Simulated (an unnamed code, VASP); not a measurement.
# Ag in VASP and in the unnamed code

The input POSCAR:

```
Ag
1.0
    2.6955982340      0.0000000000      0.0000000000
   -1.3477991170      2.3344565490      0.0000000000
    0.0000000000      0.0000000000      4.7900000000
Ag
2
Direct
    0.3333333333      0.6666666667      0.2500000000
    0.6666666667      0.3333333333      0.7500000000
```

INCAR.step1

```
SYSTEM = Ag
ALGO     = Normal         ! electronic algorithm
EDIFF    = 1E-4           ! SCF threshold, eV
ENCUT    = 520            ! plane-wave cutoff, eV
GGA      = PE             ! functional
ISMEAR   = 0              ! smearing method
LASPH    = .True.         ! aspherical terms in the spheres
LCHARG   = .False.        ! write CHGCAR
LREAL    = .False.        ! projectors in reciprocal space
LWAVE    = .True.         ! write WAVECAR
NBANDS   = 18             ! bands
NELM     = 60             ! most SCF steps
PREC     = Accurate       ! precision mode
SIGMA    = 0.15           ! smearing width, eV
```

The input INCAR.step2:

```
SYSTEM = Ag
ALGO     = Normal         ! electronic algorithm
EDIFF    = 1E-7           ! SCF threshold, eV
ENCUT    = 520            ! plane-wave cutoff, eV
ISIF     = 2              ! what is computed and relaxed
ISMEAR   = 0              ! smearing method
ISTART   = 1            
LASPH    = .True.         ! aspherical terms in the spheres
LCHARG   = .False.        ! write CHGCAR
LMIXTAU  = .True.       
LREAL    = .False.        ! projectors in reciprocal space
LWAVE    = .False.        ! write WAVECAR
METAGGA  = R2SCAN         ! meta-GGA
NBANDS   = 18             ! bands
NELM     = 60             ! most SCF steps
PREC     = Accurate       ! precision mode
SIGMA    = 0.15           ! smearing width, eV
```

File KPOINTS:

```
k-points
0
Gamma
  18 18 10
  0 0 0
```

Input for the unnamed code:

```yaml
crystal:
  lattice:
    - [2.695598234, 0.0, 0.0]
    - [-1.347799117, 2.334456549, 0.0]
    - [0.0, 0.0, 4.79]
  atoms:
    - { symbol: Ag, position: [0.3333333333, 0.6666666667, 0.25] }
    - { symbol: Ag, position: [0.6666666667, 0.3333333333, 0.75] }
basis:
  ecutwfc: 500
kpoints:
  mp_grid: { grid: [18, 18, 10] }
hamiltonian:
  xc: r2scan
scf:
  occupations: { method: gaussian, width: 0.15 }
output:
  forces: true
  stress: true
  eigenvalues: true
```

Change from the starting cell: strain -0.080 along x and y, +0.000 along z, atoms carried along.

Alike in both runs: task single point; functional r2SCAN; k mesh 18 × 18 × 10; occupations gaussian, width 0.15 eV; no spin polarisation.

|  | VASP | unnamed code |
| --- | --- | --- |
| version | VASP 6.6.1 | unnamed code |
| potentials or method | VASP PAW PBE potentials, release 64 (Ag) | scalar-relativistic, plane waves, PAW |
| plane-wave cutoff (eV) | 520 | 500 |
| valence electrons in the cell | 22 | 38 |

VASP gave:

```
gap on the k mesh at the Fermi level (eV)                     : none
pressure (GPa)                                                : 23.3
traceless stress, the component that is largest in VASP (GPa) : -10.49
```

Task: Which values does the unnamed code return?

Result: gap on the k mesh at the Fermi level (eV): none; pressure (GPa): 22.8; traceless stress, the component that is largest in VASP (GPa): -10.32.

VASP's potentials were made for PBE, not for r2SCAN. A gap of «none» marks a metal or a gap that the smearing closes. VASP's potentials hold 22 valence electrons a cell and the unnamed code's 38, so a difference there can come from the potentials and not from the codes.

Cost of the runs:

|  | VASP | unnamed code |
| --- | --- | --- |
| wall time | not given | 17 s |
| run on | 1 core | 1 thread |
| processor | Intel Xeon 8259CL | Arm Neoverse V1 |
| launch command | `mpirun -np 1 vasp_std > vasp.out` | `dft run input.yaml --threads 1 --pin off --max-ram 2560MiB --backend cpu --events-out ev --progress --plain --runs-dir out` |

Each run was timed once on a host shared with other jobs, which can slow it. A time includes anything else that the run computed. The unnamed code was a development build. These times show the scale of the cost.
